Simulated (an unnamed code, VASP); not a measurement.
# ScTiTe3: VASP beside the unnamed code

```
Sc Ti Te
1.0
     5.30812    0.00000    0.00000
     0.00000    5.30812    0.00000
     0.00000    0.00000    5.30812
Sc Ti Te
1 1 3
Direct
  0.00000 0.00000 0.00000
  0.50000 0.50000 0.50000
  0.50000 0.50000 0.00000
  0.00000 0.50000 0.50000
  0.50000 0.00000 0.50000
```

Change from the starting cell: species swapped into the PrCoO3 type (Pm-3m, No. 221).

Alike in both runs: task single point; functional PBE; k mesh 4 × 4 × 4; occupations gaussian, width 0.1 eV; collinear spin.

```csv
,VASP,unnamed code
version,VASP 6.6.1,unnamed code
potentials or method,"VASP PAW PBE potentials, release 64 (Sc_sv, Ti_sv, Te), cutoff 520 eV","scalar-relativistic, plane waves, PAW"
valence electrons in the cell,41,71
```

|  | VASP | unnamed code | unnamed code less VASP |
| --- | --- | --- | --- |
| gap on the k mesh at the Fermi level (eV) | none | none | - |
| pressure (GPa) | 0.5 | 0.5 | +0.03 |
| net moment per atom (μB) | 0.18 | 0.18 | 0.000 |
| size of the moment on the site where the two differ most (μB) | 0.59 | 0.69 | +0.101 |

Site moments also hang on the region over which each program counts them. A gap of «none» marks a metal or a gap that the smearing closes. VASP's potentials hold 41 valence electrons a cell and the unnamed code's 71, so a difference there can come from the potentials and not from the codes.

Spin-orbit coupling is off throughout.

Cost of the runs:

- unnamed code: 15 s of wall time on 1 thread of an Arm Neoverse V1, started by `dft run input.yaml --threads 1 --pin off --max-ram 2048MiB --backend cpu --events-out ev --progress --plain --runs-dir out`.

Each time is that of a single run on a host shared with other jobs, which can slow it. A time includes anything else that the run computed. The unnamed code was a development build. These times show the scale of the cost.
